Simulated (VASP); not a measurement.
A run of VASP 6.6.1 is set up as follows.

The input INCAR:

```
PREC     = Accurate       # precision mode
ENCUT    = 520            # plane-wave cutoff, eV
EDIFF    = 1E-6           # SCF threshold, eV
ISMEAR   = -1             # smearing method
SIGMA    = 0.01           # smearing width, eV
LREAL    = Auto         
LASPH    = T              # aspherical terms in the spheres
NELM     = 120            # most SCF steps
ALGO     = Normal         # electronic algorithm
ISIF     = 2              # what is computed and relaxed
LWAVE    = F              # write WAVECAR
LCHARG   = T              # write CHGCAR
GGA      = PE             # functional
LELF     = T              # ELF
LVHAR    = T            
NBANDS   = 88             # bands
GGA_COMPAT= F
```

Contents of KPOINTS:

```
Automatic mesh
0
Gamma
  1 1 1
```

POSCAR

```
Al16CN16
1.0
    6.2595139100      0.0000000600      0.0000000000
   -3.1297570100      5.4208980300      0.0000000000
    0.0000000000      0.0000000000     10.0348065900
Al N C
16 16 1
Direct
    0.3366222117      0.1683080875      0.2503102554
    0.1826071660      0.3085383602      0.4975164150
    0.3462160553      0.1731036028      0.7481972804
    0.1695063217      0.3323897590      0.9969947014
    0.3193091787      0.6596493719      0.2442611104
    0.1825724690      0.8740112732      0.4975100372
    0.3211226189      0.6605562327      0.7471813166
    0.1695054215      0.8371162794      0.9969939042
    0.8299877001      0.1551713287      0.2387253784
    0.7196073638      0.3597721164      0.5065115062
    0.8396134302      0.1636612504      0.7500277093
    0.6743979455      0.3371920943      0.9957585042
    0.8299792488      0.6747800696      0.2387325534
    0.6113172659      0.8056344058      0.5081156228
    0.8396215439      0.6759440833      0.7500241218
    0.6575437584      0.8287650747      0.9936940897
    0.4149628073      0.2074584264      0.4388105501
    0.1668741277      0.3318477824      0.1888291501
    0.3422238920      0.1711098372      0.9392048482
    0.1697154733      0.3263922287      0.6887522881
    0.2875206400      0.6437414914      0.4432621556
    0.1668748349      0.8350230838      0.1888308442
    0.3239922980      0.6619962155      0.9354440383
    0.1697194431      0.8433185728      0.6887525871
    0.8187019980      0.1265515321      0.4331772577
    0.6758563814      0.3379161440      0.1845160625
    0.8363852677      0.1625660444      0.9404854907
    0.6898552749      0.3449247612      0.6960755982
    0.8187104968      0.6921076416      0.4331760618
    0.6455304198      0.8227500198      0.1833463339
    0.8363884110      0.6738040320      0.9404808070
    0.6539170427      0.8269478481      0.6937185025
   -0.0366757568     -0.0183299884      0.4112339349
```

Potentials or basis: VASP PAW PBE potentials, release 64 (Al, N, C).

Command:

```console
$ cat potpaw_PBE.64/Al/POTCAR potpaw_PBE.64/N/POTCAR potpaw_PBE.64/C/POTCAR > POTCAR
$ mpirun -np 1 vasp_gam > vasp.out
```

Predict the pressure.

3.4 GPa.

Estimate the band gap on the k mesh.

2.11 eV.

Predict the largest force.

0.031 eV/Å.

Forces on the atoms (eV/Å):
```
Al   0.000 -0.001  0.003
Al  -0.004  0.004  0.001
Al   0.002  0.001 -0.001
Al   0.002 -0.002 -0.003
Al   0.001  0.001 -0.003
Al   0.002 -0.004  0.001
Al  -0.002 -0.001 -0.004
Al  -0.001  0.003 -0.002
Al  -0.002  0.001  0.003
Al   0.012  0.008 -0.006
Al   0.002  0.002  0.001
Al   0.002  0.002 -0.003
Al   0.001 -0.001  0.002
Al   0.007  0.004 -0.011
Al   0.003  0.001  0.001
Al  -0.003 -0.002  0.003
N   -0.007 -0.004 -0.006
N   -0.002 -0.004  0.004
N    0.000  0.000  0.002
N   -0.002  0.003  0.001
N    0.000  0.000 -0.005
N   -0.004  0.000  0.004
N    0.000  0.000  0.003
N    0.002 -0.004  0.000
N   -0.024  0.018  0.001
N   -0.001 -0.001  0.003
N    0.000  0.000  0.001
N   -0.003 -0.003  0.003
N    0.003 -0.029  0.002
N    0.003  0.002  0.006
N    0.000  0.000  0.001
N    0.001  0.001  0.001
C    0.012  0.006 -0.004
```

Caveat: the k points lie up to 1.16 Å⁻¹ apart.

Run time: the PBE single point behind this (33 atoms in its input) took 67 s of wall time on one MPI rank of Intel Xeon 8481C. The host was shared, so the time is rough.
